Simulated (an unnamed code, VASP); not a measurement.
# One calculation of Cr, two programs

The input INCAR:

```
SYSTEM = Cr
PREC = Accurate
ENCUT = 400
EDIFF = 1E-6
ISMEAR = -1
SIGMA = 0.1
LREAL = .False.
LASPH = .True.
NELM = 200
ALGO = Normal
ISIF = 2
LWAVE = .False.
LCHARG = .False.
ISPIN = 2
MAGMOM = 6.58
LORBIT = 11
LMAXMIX = 4
GGA = PE
NBANDS = 16
GGA_COMPAT = .False.
```

The input KPOINTS:

```
regular mesh
0
Gamma
  1 1 1
  0 0 0
```

Contents of POSCAR:

```
Cr
1.0
    8.5000000000      0.0000000000      0.0000000000
    0.0000000000      8.5000000000      0.0000000000
    0.0000000000      0.0000000000      8.5000000000
Cr
1
Direct
    0.0000000000      0.0000000000      0.0000000000
```

Input for the unnamed code:

```yaml
crystal:
  lattice:
    - [8.5, 0, 0]
    - [0, 8.5, 0]
    - [0, 0, 8.5]
  atoms:
    - { symbol: Cr, position: [0, 0, 0] }
kpoints:
  mp_grid: { grid: [1, 1, 1], shift: [0, 0, 0] }
hamiltonian:
  xc: pbe
  pseudopotentials: { kind: nc }
scf:
  occupations: { method: fermi_dirac }
magnetization:
  spin_polarized: true
```

Alike in both runs: task single point; functional PBE; k mesh 1 × 1 × 1; collinear spin.

|  | VASP | unnamed code |
| --- | --- | --- |
| version | VASP 6.6.1 | unnamed-code development build |
| potentials or method | VASP PAW PBE potentials, release 64 (Cr_pv) | scalar-relativistic |
| plane-wave cutoff (eV) | 400 | 1279 |
| occupations | fermi-dirac, width 0.1 eV | fermi-dirac |

|  | VASP | unnamed code | unnamed code less VASP |
| --- | --- | --- | --- |
| net moment per atom (μB) | 6.00 | 6.00 | 0.000 |
| size of the moment on the site where the two differ most (μB) | 4.59 | 5.98 | +1.388 |

Site moments also hang on the region over which each program counts them. The unnamed code's warnings: negative dielectric reading.
